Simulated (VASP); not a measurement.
# PbS (Galena) (Fm-3m) in VASP: further runs

Aim: see how the results for PbS (Galena) move with the level of theory and the settings. Levels: PBE, r2SCAN. Tasks: single point.

All numbers are computed with VASP 6.6.1; they aren't measurements. Logs are shortened: lines on timing, memory, paths and dates and some standing lists are left out, and cuts for length are marked.

**1. The cell of the first run**

It takes space group Fm-3m (No. 225, cubic). The conventional cell has a = 5.941 Å, b = 5.941 Å, c = 5.941 Å, α = 90.00°, β = 90.00°, γ = 90.00°. Pb (site symmetry m-3m) has 6 S at 2.97 Å within 3.9 Å. Within 3.9 Å of S (site symmetry m-3m) lie 6 Pb at 2.97 Å.

**2. Single point, PBE**

INCAR

```
ALGO     = Normal         # electronic algorithm
EDIFF    = 1E-6           # SCF threshold, eV
ENCUT    = 500            # plane-wave cutoff, eV
GGA      = PE             # functional
GGA_COMPAT= F            
ISIF     = 2              # what is computed and relaxed
ISMEAR   = 0              # smearing method
LASPH    = T              # aspherical terms in the spheres
LCHARG   = T              # write CHGCAR
LELF     = T              # ELF
LREAL    = F              # projectors in reciprocal space
LVHAR    = T            
LWAVE    = F              # write WAVECAR
NBANDS   = 17             # bands
NELM     = 120            # most SCF steps
PREC     = Accurate       # precision mode
SIGMA    = 0.01           # smearing width, eV
```

KPOINTS

```
k-points
0
Gamma
  4 4 4
```

POSCAR

```
PbS
1.0
    0.0000000000      2.9705683225      2.9705683225
    2.9705683225      0.0000000000      2.9705683225
    2.9705683225      2.9705683225      0.0000000000
Pb S
1 1
Direct
    0.0000000000      0.0000000000      0.0000000000
    0.5000000000      0.5000000000      0.5000000000
```

Potentials or basis: VASP PAW PBE potentials, release 64 (Pb_d, S).

The run is started by

```
cat potpaw_PBE.64/Pb_d/POTCAR potpaw_PBE.64/S/POTCAR > POTCAR
mpirun -np 1 vasp_std > vasp.out
```

OUTCAR:

```text
EDIFF = 1E-6
   ENCUT = 500
   GGA = PE
   ISIF = 2
   ISMEAR = 0
   LASPH = T
   LREAL = F
   NELM = 120
   PREC = Accurate

 ion  position               nearest neighbor table
   1  0.000  0.000  0.000-   2 2.97   2 2.97   2 2.97   2 2.97   2 2.97   2 2.97
   2  0.500  0.500  0.500-   1 2.97   1 2.97   1 2.97   1 2.97   1 2.97   1 2.97

  LATTYP: Found a face centered cubic cell.
 ALAT       =     5.9411366450

  Lattice vectors:

 A1 = (   0.0000000000,   2.9705683225,   2.9705683225)
 A2 = (   2.9705683225,   0.0000000000,   2.9705683225)
 A3 = (   2.9705683225,   2.9705683225,   0.0000000000)

Analysis of symmetry for initial positions (statically):
=====================================================================
 Subroutine PRICEL returns:
 Original cell was already a primitive cell.

 Routine SETGRP: Setting up the symmetry group for a
 face centered cubic supercell.

 Subroutine GETGRP returns: Found 48 space group operations
 (whereof 48 operations were pure point group operations)
 out of a pool of 48 trial point group operations.

The static configuration has the point symmetry O_h .

Analysis of symmetry for dynamics (positions and initial velocities):
=====================================================================
 Subroutine PRICEL returns:
 Original cell was already a primitive cell.

 Routine SETGRP: Setting up the symmetry group for a
 face centered cubic supercell.

 Subroutine GETGRP returns: Found 48 space group operations
 (whereof 48 operations were pure point group operations)
 out of a pool of 48 trial point group operations.

The dynamic configuration has the point symmetry O_h .

 Subroutine INISYM returns: Found 48 space group operations
 (whereof 48 operations are pure point group operations),
 and found     1 'primitive' translations

----------------------------------------------------------------------------------------

                                     Primitive cell

  volume of cell :      52.4262

  direct lattice vectors                    reciprocal lattice vectors
     0.000000000  2.970568323  2.970568323    -0.168317960  0.168317960  0.168317960
     2.970568323  0.000000000  2.970568323     0.168317960 -0.168317960  0.168317960
     2.970568323  2.970568323  0.000000000     0.168317960  0.168317960 -0.168317960

  length of vectors
     4.201018010  4.201018010  4.201018010     0.291535258  0.291535258  0.291535258

  position of ions in fractional coordinates (direct lattice)
     0.000000000  0.000000000  0.000000000
     0.500000000  0.500000000  0.500000000

  ion indices of the primitive-cell ions
   primitive index   ion index
                 1           1
                 2           2

----------------------------------------------------------------------------------------

 KPOINTS: k-points

Automatic generation of k-mesh.
 Grid dimensions read from file:
 generate k-points for:    4    4    4

 Generating k-lattice:

  Cartesian coordinates                     Fractional coordinates (reciprocal lattice)
    -0.042079490  0.042079490  0.042079490     0.250000000  0.000000000  0.000000000
     0.042079490 -0.042079490  0.042079490     0.000000000  0.250000000  0.000000000
     0.042079490  0.042079490 -0.042079490     0.000000000  0.000000000  0.250000000

  Length of vectors
     0.072883815  0.072883815  0.072883815

  Shift w.r.t. Gamma in fractional coordinates (k-lattice)
     0.000000000  0.000000000  0.000000000

 Subroutine IBZKPT returns following result:
 ===========================================

 Found      8 irreducible k-points:

 Following reciprocal coordinates:
            Coordinates               Weight
  0.000000  0.000000  0.000000      1.000000
  0.250000  0.000000  0.000000      8.000000
  0.500000  0.000000  0.000000      4.000000
  0.250000  0.250000  0.000000      6.000000
  0.500000  0.250000  0.000000     24.000000
 -0.250000  0.250000  0.000000     12.000000
  0.500000  0.500000  0.000000      3.000000
 -0.250000  0.500000  0.250000      6.000000
   k-points           NKPTS =      8   k-points in BZ     NKDIM =      8   number of bands    NBANDS=     17
   number of dos      NEDOS =    301   number of ions     NIONS =      2
   total plane-waves  NPLWV =  32768
   dimension x,y,z NGX =    32 NGY =   32 NGZ =   32
   dimension x,y,z NGXF=    64 NGYF=   64 NGZF=   64
   ions per type =               1   1
   NGX,Y,Z   is equivalent  to a cutoff of  12.66, 12.66, 12.66 a.u.
   NGXF,Y,Z  is equivalent  to a cutoff of  25.33, 25.33, 25.33 a.u.
 SYSTEM =  unknown system
   PREC   = accura    normal or accurate (medium, high low for compatibility)
   ISTART =      0    job   : 0-new  1-cont  2-samecut
   ICHARG =      2    charge: 1-file 2-atom 10-const
   ISPIN  =      1    spin polarized calculation?
   LNONCOLLINEAR =      F non collinear calculations
   LSORBIT =      F    spin-orbit coupling
   LASPH  =      T    aspherical Exc in radial PAW
   ENCUT  =  500.0 eV  36.75 Ry    6.06 a.u.   7.66  7.66  7.66*2*pi/ulx,y,z
   NELM   =    120;   NELMIN=  2; NELMDL= -5     # of ELM steps
   EDIFF  = 0.1E-05   stopping-criterion for ELM
   LREAL  =      F    real-space projection
   EDIFFG = 0.1E-04   stopping-criterion for IOM
   NSW    =      0    number of steps for IOM
   IBRION =     -1    ionic relax: 0-MD 1-quasi-New 2-CG
   NFREE  =      0    steps in history (QN), initial steepest desc. (CG)
   ISIF   =      2    stress and relaxation
   ISYM   =      2    0-nonsym 1-usesym 2-fastsym
   POTIM  = 0.5000    time-step for ionic-motion
   TEBEG  =    0.0;   TEEND  =   0.0 temperature during run
   PSTRESS=    0.0 pullay stress
   NELECT =      20.0000    total number of electrons
   NUPDOWN=      -1.0000    fix difference up-down
   EMIN   =  10.00;   EMAX   =-10.00  energy-range for DOS
   EFERMI =   0.00;   METHOD = LEGACY
   ISMEAR =     0;   SIGMA  =   0.01  broadening in eV -4-tet -1-fermi 0-gaus
   EFERMI_NEDOS =   21; number of points for ismear=-14 and -15
   IALGO  =     38    algorithm
   IMIX   =      4    mixing-type and parameters
     AMIX     =   0.40;   BMIX     =  1.00
     AMIX_MAG =   1.60;   BMIX_MAG =  1.00
  volume/ion in A,a.u.               =      26.21       176.89
  Fermi-wavevector in a.u.,A,eV,Ry     =   1.187322  2.243714 19.180598  1.409734
  Thomas-Fermi vector in A             =   2.323476
   LORBIT       =      0    0 simple, 1 ext, 2 COOP (PROOUT), +10 PAW based schemes
   GGA     = PE    functional components
   LHFCALC =     F    Hartree Fock is set to
   AEXX    =    0.0000 exact exchange contribution
   IVDW    =     0    specifies the selected vdW correction
   LEPSILON=     F    determine dielectric tensor
   LRPA    =     F    only Hartree local field effects (RPA)
 non-spin polarized calculation
 Gauss-broadening in eV      SIGMA  =   0.01
  energy-cutoff  :      500.00
  volume of cell :       52.43
 maximum number of plane-waves:      1363
 NGX is ok and might be reduce to    32
   NGX = 15   NGY = 15   NGZ = 15

 number of electron      19.9999999 magnetization

 Free energy of the ion-electron system (eV)
  ---------------------------------------------------
  ext. energy  EPLUGINS =         0.00000000
  ---------------------------------------------------
  free energy    TOTEN  =        -8.74541527 eV

  energy without entropy =       -8.74541527  energy(sigma->0) =       -8.74541527

 E-fermi :   5.8080     XC(G=0):  -9.6614

 val. band max:        5.7520458914   @ k =   0.5000   0.0000   0.0000
 cond. band min:       6.1334649400   @ k =   0.5000   0.0000   0.0000
 fundamental gap:      0.3814190486
 Fermi energy:         5.8079699311

 k-point     1 :       0.0000    0.0000    0.0000
  band No.  band energies     occupation
      1     -11.0574      2.00000
      2     -11.0574      2.00000
      3     -11.0574      2.00000
      4     -11.0410      2.00000
      5     -11.0410      2.00000
      6      -7.7962      2.00000
      7      -0.2876      2.00000
      8       3.6086      2.00000
      9       3.6086      2.00000
     10       3.6086      2.00000
     11      10.9568      0.00000
     12      10.9568      0.00000
     13      10.9568      0.00000
     14      12.5005      0.00000
     15      12.5005      0.00000
     16      12.5005      0.00000
     17      14.4226      0.00000

 k-point     2 :       0.2500    0.0000    0.0000
  band No.  band energies     occupation
      1     -11.0603      2.00000
      2     -11.0603      2.00000
      3     -11.0553      2.00000
      4     -11.0307      2.00000
      5     -11.0307      2.00000
      6      -7.2975      2.00000
      7      -1.6914      2.00000
      8       3.7673      2.00000
      9       3.7673      2.00000
     10       4.5950      2.00000
     11       8.1148      0.00000
     12       8.9800      0.00000
     13       8.9800      0.00000
     14      12.6267      0.00000
     15      13.7175      0.00000
     16      13.7175      0.00000
     17      17.6246      0.00000

 k-point     3 :       0.5000    0.0000    0.0000
  band No.  band energies     occupation
      1     -11.0742      2.00000
      2     -11.0742      2.00000
      3     -11.0541      2.00000
      4     -11.0091      2.00000
      5     -11.0091      2.00000
      6      -6.5669      2.00000
      7      -3.0620      2.00000
      8       3.9956      2.00000
      9       3.9956      2.00000
     10       5.7520      2.00000
     11       6.1335      0.00000
     12       7.7320      0.00000
     13       7.7320      0.00000
     14      14.4097      0.00000
     15      15.8880      0.00000
     16      15.8880      0.00000
     17      16.2927      0.00000

 k-point     4 :       0.2500    0.2500    0.0000
  band No.  band energies     occupation
      1     -11.0980      2.00000
      2     -11.0698      2.00000
      3     -11.0283      2.00000
      4     -11.0282      2.00000
      5     -11.0282      2.00000
      6      -7.1104      2.00000
      7      -1.4616      2.00000
      8       2.9511      2.00000
      9       2.9511      2.00000
     10       4.0473      2.00000
     11       8.1923      0.00000
     12      10.5175      0.00000
     13      10.6685      0.00000
     14      10.6685      0.00000
     15      15.5842      0.00000
     16      15.7524      0.00000
     17      15.7698      0.00000

 k-point     5 :       0.5000    0.2500    0.0000
  band No.  band energies     occupation
      1     -11.1283      2.00000
      2     -11.0586      2.00000
      3     -11.0432      2.00000
      4     -11.0193      2.00000
      5     -11.0053      2.00000
      6      -6.3732      2.00000
      7      -2.3992      2.00000
      8       2.0247      2.00000
      9       3.0017      2.00000
     10       3.5562      2.00000
     11       8.6053      0.00000
     12       9.5723      0.00000
     13      10.0424      0.00000
     14      12.0820      0.00000
     15      16.3696      0.00000
     16      16.5124      0.00000
     17      17.1713      0.00000

 k-point     6 :      -0.2500    0.2500    0.0000
  band No.  band energies     occupation
      1     -11.0887      2.00000
      2     -11.0571      2.00000
      3     -11.0433      2.00000
      4     -11.0262      2.00000
      5     -11.0259      2.00000
      6      -6.6329      2.00000
      7      -2.4174      2.00000
      8       2.0815      2.00000
      9       3.8756      2.00000
     10       4.9591      2.00000
     11       7.1963      0.00000
     12       8.2014      0.00000
     13      10.0111      0.00000
     14      14.0608      0.00000
     15      14.4725      0.00000
     16      15.6044      0.00000
     17      16.4687      0.00000

 k-point     7 :       0.5000    0.5000    0.0000
  band No.  band energies     occupation
      1     -11.1918      2.00000
      2     -11.0823      2.00000
      3     -11.0157      2.00000
      4     -10.9975      2.00000
      5     -10.9975      2.00000
      6      -6.1439      2.00000
      7      -1.4374      2.00000
      8       0.6016      2.00000
      9       2.3473      2.00000
     10       2.3473      2.00000
     11       9.6391      0.00000
     12      11.3164      0.00000
     13      11.4235      0.00000
     14      11.4235      0.00000
     15      16.9271      0.00000
     16      18.0233      0.00000
     17      18.0384      0.00000

 k-point     8 :      -0.2500    0.5000    0.2500
  band No.  band energies     occupation
      1     -11.1485      2.00000
      2     -11.0411      2.00000
      3     -11.0411      2.00000
      4     -11.0395      2.00000
      5     -10.9975      2.00000
      6      -6.1042      2.00000
      7      -2.1713      2.00000
      8       1.3683      2.00000
      9       1.3683      2.00000
     10       4.7399      2.00000
     11       7.9526      0.00000
     12      10.4214      0.00000
     13      10.4214      0.00000
     14      13.9158      0.00000
     15      13.9158      0.00000
     16      17.7394      0.00000
     17      18.0129      0.00000

------------------------ aborting loop because EDIFF is reached ----------------------------------------

  FORCE on cell =-STRESS in cart. coord.  units (eV):
  Direction    XX          YY          ZZ          XY          YZ          ZX
  --------------------------------------------------------------------------------------
  -------------------------------------------------------------------------------------
  Total        0.6370100      0.6370100      0.6370100      0.0000000      0.0000000      0.0000000
  in kB       19.4674116     19.4674116     19.4674116      0.0000000      0.0000000      0.0000000
  external PRESSURE =      19.4674116 kB  Pullay stress =       0.0000000 kB

 VOLUME and BASIS-vectors are now :
 -----------------------------------------------------------------------------
  energy-cutoff  :      500.00
  volume of cell :       52.43
      direct lattice vectors                 reciprocal lattice vectors
     0.000000000  2.970568323  2.970568323    -0.168317960  0.168317960  0.168317960
     2.970568323  0.000000000  2.970568323     0.168317960 -0.168317960  0.168317960
     2.970568323  2.970568323  0.000000000     0.168317960  0.168317960 -0.168317960

 POSITION                                       TOTAL-FORCE (eV/Angst)
 -----------------------------------------------------------------------------------
      0.00000      0.00000      0.00000        -0.000000      0.000000      0.000000
      2.97057      2.97057      2.97057         0.000000     -0.000000     -0.000000
 -----------------------------------------------------------------------------------
    total drift:                                0.000000     -0.000000     -0.000000

  FREE ENERGIE OF THE ION-ELECTRON SYSTEM (eV)
  ---------------------------------------------------
  free  energy   TOTEN  =        -8.7454152717 eV

  energy  without entropy=       -8.7454152717  energy(sigma->0) =       -8.74541527
```

Run time: 15 s. Hardware: 1 thread of Intel Xeon 8259CL, shared host; peak memory 0.17 GiB.

What came out:

- Free energy: -8.7454 eV
- Pressure: 1.9 GPa
- Band gap on the k mesh: 0.38 eV, direct

Levels at points of the mesh, in eV from the valence-band top:
| k point | band 7 | band 8 | band 9 | band 10 | band 11 | band 12 | band 13 | band 14 |
| --- | --- | --- | --- | --- | --- | --- | --- | --- |
| (0.00, 0.00, 0.00) | -6.04 | -2.14 | -2.14 | -2.14 | 5.20 | 5.20 | 5.20 | 6.75 |
| (0.50, 0.00, 0.00) | -8.81 | -1.76 | -1.76 | 0.00 | 0.38 | 1.98 | 1.98 | 8.66 |
| (0.50, 0.50, 0.00) | -7.19 | -5.15 | -3.40 | -3.40 | 3.89 | 5.56 | 5.67 | 5.67 |

Caveat: the k points lie up to 0.46 Å⁻¹ apart; spin-orbit coupling is left out, which moves the levels of the heavy elements. A k mesh can miss the band edges.

**3. Single point, r2SCAN**

POSCAR is that of step 2.

INCAR.step1

```
SYSTEM = PbS
ALGO = Normal ; EDIFF = 1E-5
ENCUT = 550 ; GGA = PE
GGA_COMPAT = .False. ; ISMEAR = 0
LASPH = .True. ; LCHARG = .False.
LREAL = .False. ; LWAVE = .True.
NBANDS = 17 ; NELM = 120
PREC = Accurate ; SIGMA = 0.01
```

INCAR.step2

```
SYSTEM = PbS
ALGO = Normal ; EDIFF = 1E-6
ENCUT = 550 ; GGA_COMPAT = .False.
ISIF = 2 ; ISMEAR = 0
ISTART = 1 ; LASPH = .True.
LCHARG = .False. ; LMIXTAU = .True.
LREAL = .False. ; LWAVE = .False.
METAGGA = R2SCAN ; NBANDS = 17
NELM = 120 ; PREC = Accurate
SIGMA = 0.01
```

KPOINTS

```
k-points
0
Gamma
  4 4 4
  0 0 0
```

Potentials or basis: VASP PAW PBE potentials, release 64 (Pb_d, S).

The run is started by

```
cat potpaw_PBE.64/Pb_d/POTCAR potpaw_PBE.64/S/POTCAR > POTCAR
cp INCAR.step1 INCAR
mpirun -np 1 vasp_std > vasp.out
cp INCAR.step2 INCAR
mpirun -np 1 vasp_std > vasp.out
```

Run time: 59 s. Hardware: 1 thread of Intel Xeon 8259CL, shared host; peak memory 0.19 GiB.

The run converged. Its results:

- Free energy: -65.5955 eV
- Pressure: 1.1 GPa
- Band gap on the k mesh: 0.64 eV, direct

Levels at points of the mesh, in eV from the valence-band top:
```
           k point  band 6  band 7  band 8  band 9  band 10  band 11  band 12  band 13  band 14  band 15
(0.00, 0.00, 0.00)  -14.17   -6.11   -2.31   -2.31    -2.31     5.54     5.54     5.54     7.15     7.15
(0.50, 0.00, 0.00)  -12.93   -9.08   -1.91   -1.91     0.00     0.64     2.20     2.20     9.16    10.63
(0.50, 0.50, 0.00)  -12.47   -7.36   -5.34   -3.58    -3.58     4.17     5.99     6.07     6.07    11.70
```

Caveat: the k points lie up to 0.46 Å⁻¹ apart; the PAW data sets were made with another functional, which shifts forces and pressure a little; spin-orbit coupling is left out, which moves the levels of the heavy elements.

**4. Single point, PBE**

INCAR

```
PREC = Accurate ; ENCUT = 500
EDIFF = 1E-6 ; ISMEAR = 0
SIGMA = 0.01 ; LREAL = False
LASPH = True ; NELM = 120
ALGO = Normal ; ISIF = 2
LWAVE = False ; LCHARG = False
GGA = PE ; NBANDS = 17
GGA_COMPAT = False
```

KPOINTS

```
Automatic mesh
0
Gamma
  6 6 6
```

POSCAR is that of step 3.

The run is started by

```
cat potpaw_PBE.64/Pb_d/POTCAR potpaw_PBE.64/S/POTCAR > POTCAR
mpirun -np 1 vasp_std > vasp.out
```

It took 18 s on 1 thread of Intel Xeon 8259CL, shared host; peak memory 0.17 GiB.

The run converged. Its results:

| Item | Value |
| --- | --- |
| Free energy | -8.7608 eV |
| Pressure | 1.8 GPa |
| Band gap on the k mesh | 0.38 eV, direct |

Levels at points of the mesh, in eV from the valence-band top:
| k point | band 7 | band 8 | band 9 | band 10 | band 11 | band 12 | band 13 | band 14 |
| --- | --- | --- | --- | --- | --- | --- | --- | --- |
| (0.00, 0.00, 0.00) | -6.04 | -2.14 | -2.14 | -2.14 | 5.21 | 5.21 | 5.21 | 6.75 |
| (0.50, 0.00, 0.00) | -8.81 | -1.76 | -1.76 | 0.00 | 0.38 | 1.98 | 1.98 | 8.66 |
| (0.50, 0.50, 0.00) | -7.19 | -5.15 | -3.41 | -3.41 | 3.89 | 5.56 | 5.67 | 5.67 |

Caveat: spin-orbit coupling is left out, which moves the levels of the heavy elements. A k mesh can miss the band edges.

**5. Summary**

```csv
level,k mesh,cutoff (eV),gap on the mesh (eV),pressure (GPa)
PBE,4 × 4 × 4,500,0.38,1.9
r2SCAN,4 × 4 × 4,550,0.64,1.1
PBE,6 × 6 × 6,500,0.38,1.8
```

Alike in all rows: task single point; potentials or basis VASP PAW PBE potentials, release 64 (Pb_d, S); no spin polarisation; cell as given; smearing gaussian 0.01 eV.

Caveats: some runs use coarse meshes; spin-orbit coupling is left out, which moves the levels of the heavy elements; the PAW data sets were made with another functional, which shifts forces and pressure a little (some runs).

Absolute energies hang on the potentials; compare differences alone.
